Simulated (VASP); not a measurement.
# Al2O3 (P-6m2) in VASP: a series of runs

Al2O3 is run at these levels: LDA; tasks: single point.

All numbers are computed with VASP 6.6.1; they aren't measurements. Logs are shortened: lines on timing, memory, paths and dates and some standing lists are left out, and cuts for length are marked.

## Step 1: The cell of the first run

It takes space group P-6m2 (No. 187, hexagonal). Conventional cell: a = 2.884 Å, b = 2.884 Å, c = 9.337 Å, α = 90.00°, β = 90.00°, γ = 120.00°. Al (site symmetry 3m) has 6 O at 1.80 to 2.18 Å within 2.4 Å. Within 2.4 Å of O (site symmetry 3m) lie 3 Al at 1.80 Å. O (site symmetry -6m2) has 6 Al at 2.18 Å and 12 O at 2.66 to 2.88 Å within 2.9 Å.

## Step 2: Single point, LDA

INCAR reads:

```
SYSTEM = Al2O3
PREC = Accurate
ENCUT = 600
EDIFF = 1E-6
ISMEAR = -1
SIGMA = 0.1
LREAL = .FALSE.
LASPH = .TRUE.
NELM = 120
ALGO = Normal
ISIF = 2
LWAVE = .FALSE.
LCHARG = .TRUE.
LELF = .TRUE.
LVHAR = .TRUE.
NBANDS = 20
GGA_COMPAT = .FALSE.
```

KPOINTS reads:

```
regular mesh
0
G
  12 12 2
  0 0 0
```

POSCAR reads:

```
Al2O3
1.0
    2.8843250000      0.0000000000      0.0000000000
   -1.4421620000      2.4978990000      0.0000000000
    0.0000000000      0.0000000000      9.3367540000
Al O
2 3
Direct
    0.0000000000      0.0000000000      0.1499920000
    0.0000000000      0.0000000000      0.8500080000
    0.3333333333      0.6666666667      0.2223170000
    0.6666666667      0.3333333333      0.0000000000
    0.3333333333      0.6666666667      0.7776830000
```

Potentials or basis: VASP PAW LDA potentials, release 64 (Al, O).

Run with:

```bash
> cat potpaw_LDA.64/Al/POTCAR potpaw_LDA.64/O/POTCAR > POTCAR
> mpirun -np 1 vasp_std > vasp.out
```

OUTCAR:

```text
SYSTEM = Al2O3
   PREC = Accurate
   ENCUT = 600
   EDIFF = 1E-6
   ISMEAR = -1
   LREAL = .FALSE.
   LASPH = .TRUE.
   NELM = 120
   ISIF = 2

 ion  position               nearest neighbor table
   1  0.000  0.000  0.150-   3 1.80   3 1.80   3 1.80   4 2.18   4 2.18   4 2.18   2 2.80
   2  0.000  0.000  0.850-   5 1.80   5 1.80   5 1.80   4 2.18   4 2.18   4 2.18   1 2.80
   3  0.333  0.667  0.222-   1 1.80   1 1.80   1 1.80
   4  0.667  0.333  0.000-   1 2.18   2 2.18   1 2.18   2 2.18   1 2.18   2 2.18
   5  0.333  0.667  0.778-   2 1.80   2 1.80   2 1.80

  LATTYP: Found a hexagonal cell.
 ALAT       =     2.8843250000
 C/A-ratio  =     3.2370672514

  Lattice vectors:

 A1 = (   2.8843250000,   0.0000000000,   0.0000000000)
 A2 = (  -1.4421620000,   2.4978990000,   0.0000000000)
 A3 = (   0.0000000000,   0.0000000000,   9.3367540000)

Analysis of symmetry for initial positions (statically):
=====================================================================
 Subroutine PRICEL returns:
 Original cell was already a primitive cell.

 Routine SETGRP: Setting up the symmetry group for a
 hexagonal supercell.

 Subroutine GETGRP returns: Found 12 space group operations
 (whereof 12 operations were pure point group operations)
 out of a pool of 24 trial point group operations.

The static configuration has the point symmetry D_3h.

Analysis of symmetry for dynamics (positions and initial velocities):
=====================================================================
 Subroutine PRICEL returns:
 Original cell was already a primitive cell.

 Routine SETGRP: Setting up the symmetry group for a
 hexagonal supercell.

 Subroutine GETGRP returns: Found 12 space group operations
 (whereof 12 operations were pure point group operations)
 out of a pool of 24 trial point group operations.

The dynamic configuration has the point symmetry D_3h.

 Subroutine INISYM returns: Found 12 space group operations
 (whereof 12 operations are pure point group operations),
 and found     1 'primitive' translations

----------------------------------------------------------------------------------------

                                     Primitive cell

  volume of cell :      67.2690

  direct lattice vectors                    reciprocal lattice vectors
     2.884325000  0.000000000  0.000000000     0.346701568  0.200168152  0.000000000
    -1.442162000  2.497899000  0.000000000     0.000000000  0.400336443  0.000000000
     0.000000000  0.000000000  9.336754000     0.000000000  0.000000000  0.107103604

  length of vectors
     2.884325000  2.884324990  9.336754000     0.400336441  0.400336443  0.107103604

  position of ions in fractional coordinates (direct lattice)
     0.000000000  0.000000000  0.149992000
     0.000000000  0.000000000  0.850008000
     0.333333333  0.666666667  0.222317000
     0.666666667  0.333333333  0.000000000
     0.333333333  0.666666667  0.777683000

  ion indices of the primitive-cell ions
   primitive index   ion index
                 1           1
                 2           2
                 3           3
                 4           4
                 5           5

----------------------------------------------------------------------------------------

 KPOINTS: regular mesh

Automatic generation of k-mesh.
 Grid dimensions read from file:
 generate k-points for:   12   12    2

 Generating k-lattice:

  Cartesian coordinates                     Fractional coordinates (reciprocal lattice)
     0.028891797  0.016680679  0.000000000     0.083333333  0.000000000  0.000000000
     0.000000000  0.033361370  0.000000000     0.000000000  0.083333333  0.000000000
     0.000000000  0.000000000  0.053551802     0.000000000  0.000000000  0.500000000

  Length of vectors
     0.033361370  0.033361370  0.053551802

  Shift w.r.t. Gamma in fractional coordinates (k-lattice)
     0.000000000  0.000000000  0.000000000

 Subroutine IBZKPT returns following result:
 ===========================================

 Found     38 irreducible k-points:

 Following reciprocal coordinates:
            Coordinates               Weight
  0.000000  0.000000  0.000000      1.000000
  0.083333  0.000000  0.000000      6.000000
  0.166667  0.000000  0.000000      6.000000
  0.250000 -0.000000  0.000000      6.000000
  0.333333 -0.000000  0.000000      6.000000
  0.416667  0.000000  0.000000      6.000000
[... 16 lines left out ...]
  0.250000 -0.000000  0.500000      6.000000
  0.333333 -0.000000  0.500000      6.000000
 [... further k-points ...]
   k-points           NKPTS =     38   k-points in BZ     NKDIM =     38   number of bands    NBANDS=     20
   number of dos      NEDOS =    301   number of ions     NIONS =      5
   total plane-waves  NPLWV =  46080
   dimension x,y,z NGX =    24 NGY =   24 NGZ =   80
   dimension x,y,z NGXF=    48 NGYF=   48 NGZF=  160
   ions per type =               2   3
   NGX,Y,Z   is equivalent  to a cutoff of  13.83, 13.83, 14.24 a.u.
   NGXF,Y,Z  is equivalent  to a cutoff of  27.67, 27.67, 28.49 a.u.
 SYSTEM =  Al2O3
   PREC   = accura    normal or accurate (medium, high low for compatibility)
   ISTART =      0    job   : 0-new  1-cont  2-samecut
   ICHARG =      2    charge: 1-file 2-atom 10-const
   ISPIN  =      1    spin polarized calculation?
   LNONCOLLINEAR =      F non collinear calculations
   LSORBIT =      F    spin-orbit coupling
   LASPH  =      T    aspherical Exc in radial PAW
   ENCUT  =  600.0 eV  44.10 Ry    6.64 a.u.   5.76  5.76 18.65*2*pi/ulx,y,z
   NELM   =    120;   NELMIN=  2; NELMDL= -5     # of ELM steps
   EDIFF  = 0.1E-05   stopping-criterion for ELM
   LREAL  =      F    real-space projection
   EDIFFG = 0.1E-04   stopping-criterion for IOM
   NSW    =      0    number of steps for IOM
   IBRION =     -1    ionic relax: 0-MD 1-quasi-New 2-CG
   NFREE  =      0    steps in history (QN), initial steepest desc. (CG)
   ISIF   =      2    stress and relaxation
   ISYM   =      2    0-nonsym 1-usesym 2-fastsym
   POTIM  = 0.5000    time-step for ionic-motion
   TEBEG  =    0.0;   TEEND  =   0.0 temperature during run
   PSTRESS=    0.0 pullay stress
   NELECT =      24.0000    total number of electrons
   NUPDOWN=      -1.0000    fix difference up-down
   EMIN   =  10.00;   EMAX   =-10.00  energy-range for DOS
   EFERMI =   0.00;   METHOD = LEGACY
   ISMEAR =    -1;   SIGMA  =   0.10  broadening in eV -4-tet -1-fermi 0-gaus
   EFERMI_NEDOS =   21; number of points for ismear=-14 and -15
   IALGO  =     38    algorithm
   IMIX   =      4    mixing-type and parameters
     AMIX     =   0.40;   BMIX     =  1.00
     AMIX_MAG =   1.60;   BMIX_MAG =  1.00
  volume/ion in A,a.u.               =      13.45        90.79
  Fermi-wavevector in a.u.,A,eV,Ry     =   1.161111  2.194181 18.343072  1.348178
  Thomas-Fermi vector in A             =   2.297686
   LORBIT       =      0    0 simple, 1 ext, 2 COOP (PROOUT), +10 PAW based schemes
   GGA     = CA    functional components
   LHFCALC =     F    Hartree Fock is set to
   AEXX    =    0.0000 exact exchange contribution
   IVDW    =     0    specifies the selected vdW correction
   LEPSILON=     F    determine dielectric tensor
   LRPA    =     F    only Hartree local field effects (RPA)
 non-spin polarized calculation
  energy-cutoff  :      600.00
  volume of cell :       67.27
 maximum number of plane-waves:      2262
 NGX is ok and might be reduce to    24

 number of electron      23.9999993 magnetization

 Free energy of the ion-electron system (eV)
  ---------------------------------------------------
  ext. energy  EPLUGINS =         0.00000000
  ---------------------------------------------------
  free energy    TOTEN  =       -40.10291389 eV

  energy without entropy =      -40.10291389  energy(sigma->0) =      -40.10291389

 E-fermi :   2.8606     XC(G=0):  -8.8999

 val. band max:        0.5575422491   @ k =   0.1667   0.0000   0.0000
 cond. band min:       5.3028862506   @ k =   0.0000   0.0000   0.0000
 fundamental gap:      4.7453440015
 Fermi energy:         2.8606202774

 k-point     1 :       0.0000    0.0000    0.0000
  band No.  band energies     occupation
      1     -17.9031      2.00000
      2     -16.8477      2.00000
      3     -15.6133      2.00000
      4      -4.4265      2.00000
      5      -1.5496      2.00000
      6      -0.9227      2.00000
[... 12 lines left out ...]
     19      15.1682      0.00000
     20      15.1802      0.00000

 k-point     2 :       0.0833    0.0000    0.0000
  band No.  band energies     occupation
      1     -17.8159      2.00000
      2     -16.7817      2.00000
      3     -15.5805      2.00000
      4      -4.3758      2.00000
      5      -1.7622      2.00000
      6      -1.1059      2.00000
[... 12 lines left out ...]
     19      14.4377      0.00000
     20      15.3366      0.00000

 k-point     3 :       0.1667    0.0000    0.0000
  band No.  band energies     occupation
      1     -17.5637      2.00000
      2     -16.5952      2.00000
      3     -15.4945      2.00000
      4      -4.2751      2.00000
      5      -2.4903      2.00000
      6      -1.7742      2.00000
[... 12 lines left out ...]
     19      13.5915      0.00000
     20      14.5155      0.00000

 k-point     4 :       0.2500   -0.0000    0.0000
  band No.  band energies     occupation
      1     -17.1772      2.00000
      2     -16.3245      2.00000
      3     -15.3927      2.00000
      4      -4.3258      2.00000
      5      -3.5208      2.00000
      6      -2.4790      2.00000
[... 12 lines left out ...]
     19      13.2467      0.00000
     20      13.8949      0.00000

 k-point     5 :       0.3333   -0.0000    0.0000
  band No.  band energies     occupation
      1     -16.7137      2.00000
      2     -16.0318      2.00000
      3     -15.3326      2.00000
      4      -4.7018      2.00000
      5      -4.5004      2.00000
      6      -3.1955      2.00000
[... 12 lines left out ...]
     19      13.2026      0.00000
     20      14.1600      0.00000

 k-point     6 :       0.4167    0.0000    0.0000
  band No.  band energies     occupation
      1     -16.2711      2.00000
      2     -15.8004      2.00000
      3     -15.3658      2.00000
      4      -5.1872      2.00000
      5      -5.1220      2.00000
      6      -3.6862      2.00000
[... 12 lines left out ...]
     19      13.6149      0.00000
     20      14.5792      0.00000

 k-point     7 :       0.5000   -0.0000    0.0000
  band No.  band energies     occupation
      1     -16.0489      2.00000
      2     -15.7116      2.00000
      3     -15.4321      2.00000
      4      -5.4337      2.00000
      5      -5.2923      2.00000
      6      -3.8611      2.00000
[... 12 lines left out ...]
     19      13.8987      0.00000
     20      14.1895      0.00000
[... 277 lines left out ...]
 k-point    20 :       0.0000    0.0000    0.5000
  band No.  band energies     occupation
      1     -17.9030      2.00000
      2     -16.8481      2.00000
      3     -15.6129      2.00000
      4      -4.4319      2.00000
      5      -1.5162      2.00000
      6      -0.9224      2.00000
[... 12 lines left out ...]
     19      15.1679      0.00000
     20      15.1813      0.00000

 k-point    21 :       0.0833    0.0000    0.5000
  band No.  band energies     occupation
      1     -17.8158      2.00000
      2     -16.7821      2.00000
      3     -15.5802      2.00000
      4      -4.3806      2.00000
      5      -1.7406      2.00000
      6      -1.1018      2.00000
[... 12 lines left out ...]
     19      14.4766      0.00000
     20      14.9455      0.00000

 k-point    22 :       0.1667    0.0000    0.5000
  band No.  band energies     occupation
      1     -17.5636      2.00000
      2     -16.5956      2.00000
      3     -15.4942      2.00000
      4      -4.2779      2.00000
      5      -2.4834      2.00000
      6      -1.7843      2.00000
[... 12 lines left out ...]
     19      13.4759      0.00000
     20      14.5038      0.00000

 k-point    23 :       0.2500   -0.0000    0.5000
  band No.  band energies     occupation
      1     -17.1771      2.00000
      2     -16.3248      2.00000
      3     -15.3925      2.00000
      4      -4.3265      2.00000
      5      -3.5186      2.00000
      6      -2.4766      2.00000
[... 12 lines left out ...]
     19      13.0473      0.00000
     20      14.3035      0.00000

 k-point    24 :       0.3333   -0.0000    0.5000
  band No.  band energies     occupation
      1     -16.7136      2.00000
      2     -16.0320      2.00000
      3     -15.3324      2.00000
      4      -4.7021      2.00000
      5      -4.4995      2.00000
      6      -3.1936      2.00000
[... 12 lines left out ...]
     19      13.2469      0.00000
     20      14.5508      0.00000

 [... further k-points ...]

------------------------ aborting loop because EDIFF is reached ----------------------------------------

  FORCE on cell =-STRESS in cart. coord.  units (eV):
  Direction    XX          YY          ZZ          XY          YZ          ZX
  --------------------------------------------------------------------------------------
  -------------------------------------------------------------------------------------
  Total       -3.0673300     -3.0673307     -2.1799486     -0.0000006      0.0000000      0.0000000
  in kB      -73.0560347    -73.0560510    -51.9208574     -0.0000146      0.0000000      0.0000000
  external PRESSURE =     -66.0109810 kB  Pullay stress =       0.0000000 kB

 VOLUME and BASIS-vectors are now :
 -----------------------------------------------------------------------------
  energy-cutoff  :      600.00
  volume of cell :       67.27
      direct lattice vectors                 reciprocal lattice vectors
     2.884325000  0.000000000  0.000000000     0.346701568  0.200168152  0.000000000
    -1.442162000  2.497899000  0.000000000     0.000000000  0.400336443  0.000000000
     0.000000000  0.000000000  9.336754000     0.000000000  0.000000000  0.107103604

 POSITION                                       TOTAL-FORCE (eV/Angst)
 -----------------------------------------------------------------------------------
      0.00000      0.00000      1.40044        -0.000000     -0.000000      0.019214
      0.00000      0.00000      7.93632        -0.000000     -0.000000     -0.019214
      0.00000      1.66527      2.07572        -0.000000      0.000000     -0.501315
      1.44216      0.83263      0.00000         0.000000     -0.000000      0.000000
      0.00000      1.66527      7.26103         0.000000     -0.000000      0.501315
 -----------------------------------------------------------------------------------
    total drift:                                0.000024     -0.000014      0.000000

  FREE ENERGIE OF THE ION-ELECTRON SYSTEM (eV)
  ---------------------------------------------------
  free  energy   TOTEN  =       -40.1029138871 eV

  energy  without entropy=      -40.1029138869  energy(sigma->0) =      -40.10291389
```

Run time: 89 s. Hardware: 1 thread of Intel Xeon (Emerald Rapids), shared host; peak memory 0.19 GiB.

What came out:

- Free energy: -40.1029 eV
- Pressure: -6.6 GPa
- Largest force: 0.501 eV/Å
- Band gap on the k mesh: 4.75 eV (least direct gap 4.99 eV)

Forces on the atoms (eV/Å):
```
Al   0.000  0.000  0.019
Al   0.000  0.000 -0.019
O    0.000  0.000 -0.501
O    0.000  0.000  0.000
O    0.000  0.000  0.501
```

Stress tensor (GPa, compression positive):
```
-7.31  0.00  0.00
 0.00 -7.31  0.00
 0.00  0.00 -5.19
```

Caveat: the cell stands under tension. A k mesh can miss the band edges.

(Part 1 of 2 ends here.)
